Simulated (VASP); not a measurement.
Wanted: the native input for a VASP 6.6.1 run.

```yaml
Task: relaxation of cell and atoms
Functional: PBE
Potentials_or_basis: VASP PAW PBE potentials, release 64 (Al, H_h)
Cutoff: 1230 eV
k_mesh: 8 × 8 × 14
Occupations: gaussian, width 0.1 eV
Spin: no spin polarisation
Dipole_correction: no
Further_INCAR_settings: ALGO = Normal; EDIFF = 1e-07; IBRION = 2; EDIFFG = -0.01; NSW = 100; ISIF = 3
```

The structure of AlH4 lies in POSCAR:

```
AlH4
1.0
    5.3991389973      0.0000000000      0.0000000000
    0.0000000000      5.3991389973      0.0000000000
    0.0000000000      0.0000000000      2.6627963525
Al H
1 4
Direct
    0.0000000000      0.0000000000      0.0000000000
    0.4261177568      0.0000000000      0.0000000000
    0.5738822432      0.0000000000      0.0000000000
    0.0000000000      0.4261177568      0.0000000000
    0.0000000000      0.5738822432      0.0000000000
```

The cell was generated, and may not be a known phase.

These files were run (other wordings do the same):

INCAR

```
SYSTEM = AlH4
ALGO = Normal
EDIFF = 1E-7
EDIFFG = -0.01
ENCUT = 1230
GGA = PE
GGA_COMPAT = .FALSE.
IBRION = 2
ISIF = 3
ISMEAR = 0
LASPH = .TRUE.
LCHARG = .FALSE.
LREAL = .FALSE.
LWAVE = .FALSE.
NELM = 120
NELMIN = 4
NSW = 100
PREC = Accurate
SIGMA = 0.1
```

KPOINTS

```
k-points
0
G
  8 8 14
  0 0 0
```

Potentials or basis: VASP PAW PBE potentials, release 64 (Al, H_h).

The run is started by

```console
$ cat potpaw_PBE.64/Al/POTCAR potpaw_PBE.64/H_h/POTCAR > POTCAR
$ mpirun -np 1 vasp_std > vasp.out
```

It gave:

| Property | Result |
| --- | --- |
| Relaxed volume | 14.76 Å³/atom |
| Relaxed cell | a = 5.429 Å, b = 5.429 Å, c = 2.503 Å, α = 90.00°, β = 90.00°, γ = 90.00° |
| Space group after relaxing (to 0.1 Å) | P4/mmm (No. 123) |
| Energy gained by relaxing | 8.2 meV/atom |
| Ionic steps | 22 |
| Pressure after relaxing | 0.0 GPa |
| Band gap on the k mesh | zero (an odd number of electrons rules out a gap without spin polarisation) |

Caveat: an odd number of electrons without spin polarisation forces a metal; a magnetic or distorted state may lie lower.

Wall time 20 min on 1 thread of Intel(R) Xeon(R) Platinum 8488C (Sapphire Rapids), on a shared host, peak memory 0.56 GiB.
